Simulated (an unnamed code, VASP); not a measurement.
## Two plane-wave programs on Sr2Ga2O3

INCAR

```
PREC     = Accurate       # precision mode
ENCUT    = 600            # plane-wave cutoff, eV
EDIFF    = 1E-6           # SCF threshold, eV
ISMEAR   = 0              # smearing method
SIGMA    = 0.1            # smearing width, eV
LREAL    = F              # projectors in reciprocal space
LASPH    = T              # aspherical terms in the spheres
NELM     = 100            # most SCF steps
ALGO     = Fast           # electronic algorithm
ISIF     = 3              # what is computed and relaxed
LWAVE    = F              # write WAVECAR
LCHARG   = F              # write CHGCAR
GGA      = PE             # functional
IBRION   = 2              # ionic algorithm
NSW      = 90             # ionic steps
EDIFFG   = -0.04          # ionic threshold
```

KPOINTS

```
regular mesh
0
Gamma
  6 4 2
```

POSCAR

```
Sr2Ga2O3
1.0
    3.4455416942      0.0000000000      0.0000000000
    0.0000000000      3.9592408296      0.0000000000
    0.0000000000      0.0000000000      8.8364992386
Sr Ga O
2 2 3
Direct
    0.5000000000      0.5000000000      0.2306596139
    0.5000000000      0.5000000000      0.7693403861
    0.0000000000      0.0000000000      0.0000000000
    0.0000000000      0.0000000000      0.5000000000
    0.0000000000      0.5000000000      0.0000000000
    0.0000000000      0.0000000000      0.2258876775
    0.0000000000      0.0000000000      0.7741123225
```

Input for the unnamed code:

```yaml
crystal:
  lattice:
    - [3.4455416942, 0.0, 0.0]
    - [0.0, 3.9592408296, 0.0]
    - [0.0, 0.0, 8.8364992386]
  atoms:
    - { symbol: Sr, position: [0.5, 0.5, 0.2306596139] }
    - { symbol: Sr, position: [0.5, 0.5, 0.7693403861] }
    - { symbol: Ga, position: [0.0, 0.0, 0.0] }
    - { symbol: Ga, position: [0.0, 0.0, 0.5] }
    - { symbol: O, position: [0.0, 0.5, 0.0] }
    - { symbol: O, position: [0.0, 0.0, 0.2258876775] }
    - { symbol: O, position: [0.0, 0.0, 0.7741123225] }
basis:
  ecutwfc: 420
kpoints:
  mp_grid: { grid: [6, 4, 2] }
hamiltonian:
  xc: pbe
scf:
  occupations: { method: gaussian, width: 0.1 }
  lower_state_search: "off"
output:
  forces: true
  stress: true
  eigenvalues: true
relax:
  adjacent_minimum: "off"
  f_tol: 0.04
  max_steps: 70
  cell: { stress_tol: 0.4 }
```

Change from the starting cell: ordered vacancies on the anion sites of perovskite (Pmmm, No. 47).

Alike in both runs: task relaxation of cell and atoms; functional PBE; k mesh 6 × 4 × 2; occupations gaussian, width 0.1 eV; no spin polarisation.

|  | VASP | unnamed code |
| --- | --- | --- |
| version | VASP 6.6.1 | unnamed code |
| potentials or method | VASP PAW PBE potentials, release 64 (Sr_sv, Ga_d, O) | scalar-relativistic, plane waves, PAW |
| plane-wave cutoff (eV) | 600 | 420 |
| valence electrons in the cell | 64 | 64 |

|  | VASP | unnamed code | unnamed code less VASP |
| --- | --- | --- | --- |
| gap on the k mesh at the Fermi level, each at its own relaxed structure (eV) | none | none | - |
| relaxed volume (Å³/atom) | 17.36 | 17.23 | -0.123 |
| relaxed length of the cell vector where the two differ most in proportion (Å) | 3.520 | 3.505 | -0.0153 |

A gap of «none» marks a metal or a gap that the smearing closes.

The k mesh is coarse, so the values compare programs but aren't converged.

Time and hardware:

- unnamed code: 105 s of wall time on 1 thread of an AMD EPYC (Zen 3), started by `dft run input.yaml --threads 1 --pin off --max-ram 2560MiB --backend cpu --events-out ev --progress --plain --runs-dir out`.

Each run was timed once on a host shared with other jobs, which can slow it. The unnamed code's time covers its whole relaxation, of 6 steps. The unnamed code was a development build.
